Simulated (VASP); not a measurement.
## RuN2: single point with LDA

The system is RuN2.

```
Ru N
1.0
     4.11322    0.00000    0.00000
     0.00000    4.93130    0.00000
     0.00000    0.00000    2.71709
Ru N
2 4
Cartesian
  0.0000 0.0000 0.0000
  2.0566 2.4657 1.3585
  1.5605 4.4818 1.3585
  0.4961 2.0161 0.0000
  2.5527 0.4495 1.3585
  3.6171 2.9152 0.0000
```

| Property | Result |
| --- | --- |
| Program | VASP 6.6.1 |
| Task | single point |
| Functional | LDA |
| Potentials or basis | VASP PAW LDA potentials, release 64 (Ru_pv, N) |
| Cutoff | 520 eV |
| k mesh | 6 × 5 × 8 |
| Occupations | fermi-dirac, width 0.1 eV |
| Spin | no spin polarisation |
| Dipole correction | no |
| Further INCAR settings | ALGO = Normal; EDIFF = 1e-06; NBANDS = 33 |

The pressure is -18.5 GPa and the largest force is 0.178 eV/Å. The band gap on the k mesh is zero (bands 24 and 25 overlap by 0.83 eV).

Forces in eV/Å, atoms in the order of the input:
```
Ru   0.000  0.000  0.000
Ru   0.000  0.000  0.000
N   -0.165  0.067  0.000
N    0.165  0.067  0.000
N    0.165 -0.067  0.000
N   -0.165 -0.067  0.000
```

Stress tensor (GPa, compression positive):
```
-18.98   0.00   0.00
  0.00 -20.26   0.00
  0.00   0.00 -16.25
```

Levels at points of the mesh, in eV from the Fermi level:
```
           k point  band 22  band 23  band 24  band 25  band 26  band 27
(0.00, 0.00, 0.00)    -1.75    -1.15    -0.38    -0.16     0.16     4.09
(0.50, 0.00, 0.00)    -0.71    -0.34    -0.34     1.86     1.86     2.57
(0.00, 0.00, 0.50)    -0.77     0.55     0.55     1.63     1.63     3.11
(0.50, 0.00, 0.50)    -1.96    -0.51    -0.51     2.29     2.29     4.36
```

It took 84 s on 1 thread of Intel(R) Xeon(R) Processor (Emerald Rapids), with other jobs on the host, peak memory 0.2 GiB.

Caveat: the cell stands under tension.
